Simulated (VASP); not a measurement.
# NaCu (Pm-3m) in VASP: relaxation of cell and atoms with r2SCAN

Aim: the relaxation of cell and atoms of NaCu with r2SCAN.

All numbers are computed with VASP 6.6.1; they aren't measurements. Logs are shortened: lines on timing, memory, paths and dates and some standing lists are left out, and cuts for length are marked.

**1. The cell of the first run**

It takes space group Pm-3m (No. 221, cubic). The conventional cell has a = 3.252 Å, b = 3.252 Å, c = 3.252 Å, α = 90.00°, β = 90.00°, γ = 90.00°. Na (site symmetry m-3m) has 8 Cu at 2.82 Å and 6 Na at 3.25 Å within 3.7 Å. Cu (site symmetry m-3m) has 8 Na at 2.82 Å and 6 Cu at 3.25 Å within 3.7 Å.

**2. Relaxation of cell and atoms, r2SCAN**

The input, POSCAR:

```
NaCu
1.0
    3.2520079165      0.0000000000      0.0000000000
    0.0000000000      3.2520079165      0.0000000000
    0.0000000000      0.0000000000      3.2520079165
Na Cu
1 1
Direct
    0.0000000000      0.0000000000      0.0000000000
    0.5000000000      0.5000000000      0.5000000000
```

The input, INCAR.step1:

```
SYSTEM = NaCu
PREC     = Accurate       ! precision mode
ENCUT    = 660            ! plane-wave cutoff, eV
ISMEAR   = 0              ! smearing method
SIGMA    = 0.1            ! smearing width, eV
LREAL    = .FALSE.        ! projectors in reciprocal space
LASPH    = .TRUE.         ! aspherical terms in the spheres
NELM     = 120            ! most SCF steps
GGA      = PE             ! functional
ALGO     = Normal         ! electronic algorithm
EDIFF    = 1E-5           ! SCF threshold, eV
LWAVE    = .TRUE.         ! write WAVECAR
LCHARG   = .FALSE.        ! write CHGCAR
GGA_COMPAT= .FALSE.      
IBRION   = 2              ! ionic algorithm
ISIF     = 3              ! what is computed and relaxed
EDIFFG   = -0.005         ! ionic threshold
NELMIN   = 4            
NSW      = 100            ! ionic steps
```

The input, INCAR.step2:

```
SYSTEM = NaCu
PREC     = Accurate       ! precision mode
ENCUT    = 660            ! plane-wave cutoff, eV
EDIFF    = 1E-7           ! SCF threshold, eV
ISMEAR   = 0              ! smearing method
SIGMA    = 0.1            ! smearing width, eV
LREAL    = .FALSE.        ! projectors in reciprocal space
LASPH    = .TRUE.         ! aspherical terms in the spheres
NELM     = 120            ! most SCF steps
ALGO     = Normal         ! electronic algorithm
ISIF     = 3              ! what is computed and relaxed
LWAVE    = .FALSE.        ! write WAVECAR
LCHARG   = .FALSE.        ! write CHGCAR
METAGGA  = R2SCAN         ! meta-GGA
LMIXTAU  = .TRUE.       
IBRION   = 2              ! ionic algorithm
NSW      = 100            ! ionic steps
EDIFFG   = -0.01          ! ionic threshold
ISTART   = 1            
GGA_COMPAT= .FALSE.      
NELMIN   = 4
```

The input, KPOINTS:

```
regular mesh
0
G
  18 18 18
  0 0 0
```

Potentials or basis: VASP PAW PBE potentials, release 64 (Na_pv, Cu).

On the command line:

```
$ cat potpaw_PBE.64/Na_pv/POTCAR potpaw_PBE.64/Cu/POTCAR > POTCAR
$ cp INCAR.step1 INCAR
$ mpirun -np 1 vasp_std > vasp.out
$ cp INCAR.step2 INCAR
$ mpirun -np 1 vasp_std > vasp.out
```

OUTCAR:

```text
SYSTEM = NaCu
   PREC = Accurate
   ENCUT = 660
   EDIFF = 1E-7
   ISMEAR = 0
   LREAL = .FALSE.
   LASPH = .TRUE.
   NELM = 120
   ISIF = 3
   METAGGA = R2SCAN
   IBRION = 2
   NSW = 100
   EDIFFG = -0.01
   ISTART = 1
   NELMIN = 4

 ion  position               nearest neighbor table
   1  0.000  0.000  0.000-
   2  0.500  0.500  0.500-

  LATTYP: Found a simple cubic cell.
 ALAT       =     3.2520079165

  Lattice vectors:

 A1 = (   3.2520079165,   0.0000000000,   0.0000000000)
 A2 = (   0.0000000000,   3.2520079165,   0.0000000000)
 A3 = (   0.0000000000,   0.0000000000,   3.2520079165)

Analysis of symmetry for initial positions (statically):
=====================================================================
 Subroutine PRICEL returns:
 Original cell was already a primitive cell.

 Routine SETGRP: Setting up the symmetry group for a
 simple cubic supercell.

 Subroutine GETGRP returns: Found 48 space group operations
 (whereof 48 operations were pure point group operations)
 out of a pool of 48 trial point group operations.

The static configuration has the point symmetry O_h .

Analysis of symmetry for dynamics (positions and initial velocities):
=====================================================================
 Subroutine PRICEL returns:
 Original cell was already a primitive cell.

 Routine SETGRP: Setting up the symmetry group for a
 simple cubic supercell.

 Subroutine GETGRP returns: Found 48 space group operations
 (whereof 48 operations were pure point group operations)
 out of a pool of 48 trial point group operations.

The dynamic configuration has the point symmetry O_h .

 Subroutine INISYM returns: Found 48 space group operations
 (whereof 48 operations are pure point group operations),
 and found     1 'primitive' translations

----------------------------------------------------------------------------------------

                                     Primitive cell

  volume of cell :      34.3918

  direct lattice vectors                    reciprocal lattice vectors
     3.252007917  0.000000000  0.000000000     0.307502326  0.000000000  0.000000000
     0.000000000  3.252007917  0.000000000     0.000000000  0.307502326  0.000000000
     0.000000000  0.000000000  3.252007917     0.000000000  0.000000000  0.307502326

  length of vectors
     3.252007917  3.252007917  3.252007917     0.307502326  0.307502326  0.307502326

  position of ions in fractional coordinates (direct lattice)
     0.000000000  0.000000000  0.000000000
     0.500000000  0.500000000  0.500000000

  ion indices of the primitive-cell ions
   primitive index   ion index
                 1           1
                 2           2

----------------------------------------------------------------------------------------

 KPOINTS: regular mesh

Automatic generation of k-mesh.
 Grid dimensions read from file:
 generate k-points for:   18   18   18

 Generating k-lattice:

  Cartesian coordinates                     Fractional coordinates (reciprocal lattice)
     0.017083463  0.000000000  0.000000000     0.055555556  0.000000000  0.000000000
     0.000000000  0.017083463  0.000000000     0.000000000  0.055555556  0.000000000
     0.000000000  0.000000000  0.017083463     0.000000000  0.000000000  0.055555556

  Length of vectors
     0.017083463  0.017083463  0.017083463

  Shift w.r.t. Gamma in fractional coordinates (k-lattice)
     0.000000000  0.000000000  0.000000000

 Subroutine IBZKPT returns following result:
 ===========================================

 Found    220 irreducible k-points:

 Following reciprocal coordinates:
            Coordinates               Weight
  0.000000  0.000000  0.000000      1.000000
  0.055556  0.000000  0.000000      6.000000
  0.111111  0.000000  0.000000      6.000000
  0.166667  0.000000  0.000000      6.000000
  0.222222  0.000000  0.000000      6.000000
  0.277778  0.000000  0.000000      6.000000
[... 16 lines left out ...]
  0.277778  0.111111  0.000000     24.000000
  0.333333  0.111111  0.000000     24.000000
 [... further k-points ...]
   k-points           NKPTS =    220   k-points in BZ     NKDIM =    220   number of bands    NBANDS=     13
   number of dos      NEDOS =    301   number of ions     NIONS =      2
   total plane-waves  NPLWV =  21952
   dimension x,y,z NGX =    28 NGY =   28 NGZ =   28
   dimension x,y,z NGXF=    56 NGYF=   56 NGZF=   56
   ions per type =               1   1
   NGX,Y,Z   is equivalent  to a cutoff of  14.31, 14.31, 14.31 a.u.
   NGXF,Y,Z  is equivalent  to a cutoff of  28.63, 28.63, 28.63 a.u.
 SYSTEM =  NaCu
   PREC   = accura    normal or accurate (medium, high low for compatibility)
   ISTART =      1    job   : 0-new  1-cont  2-samecut
   ICHARG =      0    charge: 1-file 2-atom 10-const
   ISPIN  =      1    spin polarized calculation?
   LNONCOLLINEAR =      F non collinear calculations
   LSORBIT =      F    spin-orbit coupling
   LASPH  =      T    aspherical Exc in radial PAW
   ENCUT  =  660.0 eV  48.51 Ry    6.96 a.u.   6.81  6.81  6.81*2*pi/ulx,y,z
   NELM   =    120;   NELMIN=  4; NELMDL=  0     # of ELM steps
   EDIFF  = 0.1E-06   stopping-criterion for ELM
   LREAL  =      F    real-space projection
   EDIFFG = -.1E-01   stopping-criterion for IOM
   NSW    =    100    number of steps for IOM
   IBRION =      2    ionic relax: 0-MD 1-quasi-New 2-CG
   NFREE  =      1    steps in history (QN), initial steepest desc. (CG)
   ISIF   =      3    stress and relaxation
   ISYM   =      2    0-nonsym 1-usesym 2-fastsym
   POTIM  = 0.5000    time-step for ionic-motion
   TEBEG  =    0.0;   TEEND  =   0.0 temperature during run
   PSTRESS=    0.0 pullay stress
   NELECT =      18.0000    total number of electrons
   NUPDOWN=      -1.0000    fix difference up-down
   EMIN   =  10.00;   EMAX   =-10.00  energy-range for DOS
   EFERMI =   0.00;   METHOD = LEGACY
   ISMEAR =     0;   SIGMA  =   0.10  broadening in eV -4-tet -1-fermi 0-gaus
   EFERMI_NEDOS =   21; number of points for ismear=-14 and -15
   IALGO  =     38    algorithm
   IMIX   =      4    mixing-type and parameters
     AMIX     =   0.40;   BMIX     =  1.00
     AMIX_MAG =   1.60;   BMIX_MAG =  1.00
  volume/ion in A,a.u.               =      17.20       116.04
  Fermi-wavevector in a.u.,A,eV,Ry     =   1.319312  2.493138 23.682073  1.740583
  Thomas-Fermi vector in A             =   2.449219
   LORBIT       =      0    0 simple, 1 ext, 2 COOP (PROOUT), +10 PAW based schemes
   METAGGA = R2SCAN    functional components
   LHFCALC =     F    Hartree Fock is set to
   AEXX    =    0.0000 exact exchange contribution
   IVDW    =     0    specifies the selected vdW correction
   LEPSILON=     F    determine dielectric tensor
   LRPA    =     F    only Hartree local field effects (RPA)
 conjugate gradient relaxation of ions
 non-spin polarized calculation
 Gauss-broadening in eV      SIGMA  =   0.10
  energy-cutoff  :      660.00
  volume of cell :       34.39
 maximum number of plane-waves:      1357
 NGX is ok and might be reduce to    28

--------------------------------------- Ionic step        1  -------------------------------------------

 number of electron      18.0000008 magnetization

 Free energy of the ion-electron system (eV)
  ---------------------------------------------------
  ext. energy  EPLUGINS =         0.00000000
  ---------------------------------------------------
  free energy    TOTEN  =       -13.40924350 eV

  energy without entropy =      -13.40680423  energy(sigma->0) =      -13.40802386

------------------------ aborting loop because EDIFF is reached ----------------------------------------

  FORCE on cell =-STRESS in cart. coord.  units (eV):
  Direction    XX          YY          ZZ          XY          YZ          ZX
  --------------------------------------------------------------------------------------
  -------------------------------------------------------------------------------------
  Total        0.7592330      0.7592330      0.7592330      0.0000000      0.0000000      0.0000000
  in kB       35.3696610     35.3696610     35.3696610      0.0000000      0.0000000      0.0000000
  external PRESSURE =      35.3696610 kB  Pullay stress =       0.0000000 kB
[... 21 lines left out ...]
  energy  without entropy=      -13.4068042264  energy(sigma->0) =      -13.40802386

--------------------------------------- Ionic step        2  -------------------------------------------

 number of electron      17.9999986 magnetization

 E-fermi :   2.9322     XC(G=0): -10.1041

 val. band max:        2.9111336393   @ k =   0.5000   0.2222   0.1667
 cond. band min:       2.9616040413   @ k =   0.4444   0.2222   0.0000
 fundamental gap:      0.0504704020
 Fermi energy:         2.9321789466

 k-point     1 :       0.0000    0.0000    0.0000
  band No.  band energies     occupation
      1     -21.8130      2.00000
      2     -21.8130      2.00000
      3     -21.8130      2.00000
      4      -2.9828      2.00000
      5       0.2091      2.00000
      6       0.2091      2.00000
      7       0.8375      2.00000
      8       0.8375      2.00000
      9       0.8375      2.00000
     10      10.8015      0.00000
     11      10.8015      0.00000
     12      10.8015      0.00000
     13      11.9269      0.00000
[... 437 lines left out ...]
  energy  without entropy=      -13.4432294962  energy(sigma->0) =      -13.44453212

--------------------------------------- Ionic step        4  -------------------------------------------

 number of electron      17.9999998 magnetization

 Free energy of the ion-electron system (eV)
  ---------------------------------------------------
  ext. energy  EPLUGINS =         0.00000000
  ---------------------------------------------------
  free energy    TOTEN  =       -13.44608705 eV

  energy without entropy =      -13.44348062  energy(sigma->0) =      -13.44478383

 E-fermi :   2.5872     XC(G=0):  -9.8378

 val. band max:        2.5824502233   @ k =   0.5000   0.2778   0.0556
 cond. band min:       2.5969218153   @ k =   0.5000   0.2222   0.1667
 fundamental gap:      0.0144715919
 Fermi energy:         2.5871778677

 k-point     1 :       0.0000    0.0000    0.0000
  band No.  band energies     occupation
      1     -22.2059      2.00000
      2     -22.2059      2.00000
      3     -22.2059      2.00000
      4      -3.1078      2.00000
      5       0.0032      2.00000
      6       0.0032      2.00000
      7       0.5730      2.00000
      8       0.5730      2.00000
      9       0.5730      2.00000
     10      10.1723      0.00000
     11      10.1723      0.00000
     12      10.1723      0.00000
     13      11.3721      0.00000
[... 397 lines left out ...]
  FREE ENERGIE OF THE ION-ELECTRON SYSTEM (eV)
  ---------------------------------------------------
  free  energy   TOTEN  =       -13.4460870452 eV

  energy  without entropy=      -13.4434806200  energy(sigma->0) =      -13.44478383

 reached required accuracy - stopping structural energy minimisation
```

Wall time 44 min (1 thread of AMD EPYC 9755, shared host); peak memory 0.25 GiB.

What came out:

```yaml
Free_energy: -13.4461 eV
Relaxed_volume: 19.20 Å³/atom
Relaxed_cell: a = 3.374 Å, b = 3.374 Å, c = 3.374 Å, α = 90.00°, β = 90.00°, γ = 90.00°
Space_group_after_relaxing_to_0.1_Å: Pm-3m (No. 221)
Energy_gained_by_relaxing: 18.4 meV/atom
Ionic_steps: 4
Pressure_after_relaxing: 0.0 GPa
Band_gap_on_the_k_mesh: zero (bands 9 and 10 overlap by 4.21 eV)
```

The path:
```csv
step,energy change (eV),largest force (eV/Å),pressure (GPa),volume (Å³)
1,0.0000,0.0000,3.54,34.39
2,-0.0287,0.0000,1.47,36.32
3,-0.0366,0.0000,0.35,37.88
4,-0.0368,0.0000,-0.05,38.40
```

Final structure:
```cif
data_structure
_symmetry_space_group_name_H-M 'P 1'
_symmetry_Int_Tables_number 1
_cell_length_a 3.3736
_cell_length_b 3.3736
_cell_length_c 3.3736
_cell_angle_alpha 90.000
_cell_angle_beta 90.000
_cell_angle_gamma 90.000
_cell_volume 38.40
loop_
_atom_site_label
_atom_site_type_symbol
_atom_site_fract_x
_atom_site_fract_y
_atom_site_fract_z
_atom_site_occupancy
Na1 Na 0.00000 0.00000 0.00000 1
Cu1 Cu 0.50000 0.50000 0.50000 1
```

Levels at points of the mesh, in eV from the Fermi level:
```csv
k point,band 6,band 7,band 8,band 9,band 10,band 11,band 12,band 13
"(0.00, 0.00, 0.00)",-2.58,-2.01,-2.01,-2.01,7.59,7.59,7.59,8.78
"(0.50, 0.00, 0.00)",-2.19,-2.19,-1.99,-1.33,-1.23,9.34,9.34,10.84
"(0.50, 0.50, 0.00)",-2.18,-2.18,-1.82,0.45,1.03,1.03,5.40,12.40
"(0.50, 0.50, 0.50)",-2.52,-1.81,-1.81,2.98,2.98,2.98,3.80,7.07
```

Caveat: the PAW data sets were made with another functional, which shifts forces and pressure a little.
